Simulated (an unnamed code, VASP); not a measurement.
One calculation of HgSe2, two programs

File INCAR:

```
ALGO = Normal
EDIFF = 1E-7
EDIFFG = -0.05
ENCUT = 500
GGA = PS
GGA_COMPAT = F
IBRION = 2
ISIF = 3
ISMEAR = 0
LASPH = T
LCHARG = F
LREAL = F
LWAVE = F
NELM = 120
NELMIN = 4
NSW = 80
PREC = Accurate
SIGMA = 0.1
```

File KPOINTS:

```
k-points
0
Gamma
  4 4 4
```

POSCAR

```
HgSe2
1.0
    6.3531787869      0.0000000000      0.0000000000
    0.0000000000      6.3531787869      0.0000000000
    0.0000000000      0.0000000000      6.3531787869
Hg Se
4 8
Direct
    0.5000000000      0.5000000000      0.0000000000
    0.5000000000      0.0000000000      0.5000000000
    0.0000000000      0.5000000000      0.5000000000
    0.0000000000      0.0000000000      0.0000000000
    0.1099629541      0.8900370459      0.3900370459
    0.8900370459      0.3900370459      0.1099629541
    0.3900370459      0.1099629541      0.8900370459
    0.6099629541      0.6099629541      0.6099629541
    0.8900370459      0.1099629541      0.6099629541
    0.1099629541      0.6099629541      0.8900370459
    0.6099629541      0.8900370459      0.1099629541
    0.3900370459      0.3900370459      0.3900370459
```

Input for the unnamed code:

```yaml
crystal:
  lattice:
    - [6.3531787869, 0.0, 0.0]
    - [0.0, 6.3531787869, 0.0]
    - [0.0, 0.0, 6.3531787869]
  atoms:
    - { symbol: Hg, position: [0.5, 0.5, 0.0] }
    - { symbol: Hg, position: [0.5, 0.0, 0.5] }
    - { symbol: Hg, position: [0.0, 0.5, 0.5] }
    - { symbol: Hg, position: [0.0, 0.0, 0.0] }
    - { symbol: Se, position: [0.1099629541, 0.8900370459, 0.3900370459] }
    - { symbol: Se, position: [0.8900370459, 0.3900370459, 0.1099629541] }
    - { symbol: Se, position: [0.3900370459, 0.1099629541, 0.8900370459] }
    - { symbol: Se, position: [0.6099629541, 0.6099629541, 0.6099629541] }
    - { symbol: Se, position: [0.8900370459, 0.1099629541, 0.6099629541] }
    - { symbol: Se, position: [0.1099629541, 0.6099629541, 0.8900370459] }
    - { symbol: Se, position: [0.6099629541, 0.8900370459, 0.1099629541] }
    - { symbol: Se, position: [0.3900370459, 0.3900370459, 0.3900370459] }
basis:
  ecutwfc: 420
kpoints:
  mp_grid: { grid: [4, 4, 4] }
hamiltonian:
  xc: pbesol
scf:
  occupations: { method: gaussian, width: 0.1 }
output:
  forces: true
  stress: true
  eigenvalues: true
relax:
  adjacent_minimum: "off"
  f_tol: 0.05
  max_steps: 60
  cell: { stress_tol: 0.5 }
```

Alike in both runs: task relaxation of cell and atoms; functional PBEsol; k mesh 4 × 4 × 4; occupations gaussian, width 0.1 eV; no spin polarisation.

|  | VASP | unnamed code |
| --- | --- | --- |
| version | VASP 6.6.1 | unnamed code |
| potentials or method | VASP PAW PBE potentials, release 64 (Hg, Se) | scalar-relativistic, plane waves, PAW |
| plane-wave cutoff (eV) | 500 | 420 |
| valence electrons in the cell | 96 | 208 |

```csv
,VASP,unnamed code,unnamed code less VASP
"gap on the k mesh at the Fermi level, each at its own relaxed structure (eV)",none,none,-
relaxed volume (Å³/atom),25.21,24.97,-0.245
relaxed length of the cell vector where the two differ most in proportion (Å),6.713,6.692,-0.0218
```

VASP's potentials were made for PBE, not for PBEsol. A gap of «none» marks a metal or a gap that the smearing closes. VASP's potentials hold 96 valence electrons a cell and the unnamed code's 208, so a difference there can come from the potentials and not from the codes.

Spin-orbit coupling is off throughout. Noted on VASP's run: the volume moved by over 15 %.

Run times:

|  | unnamed code | VASP |
| --- | --- | --- |
| wall time | 235 s | not given |
| run on | 2 threads | 1 core |
| processor | AMD EPYC (Zen 3) | virtual AMD Turin |
| launch command | `dft run input.yaml --threads 2 --pin off --max-ram 5120MiB --backend cpu --events-out ev --progress --plain --runs-dir out` | `mpirun -np 1 vasp_std > vasp.out` |

Each run was timed once on a host shared with other jobs, which can slow it. The unnamed code's time covers its whole relaxation, of 5 steps. The unnamed code was a development build. These times show the scale of the cost.
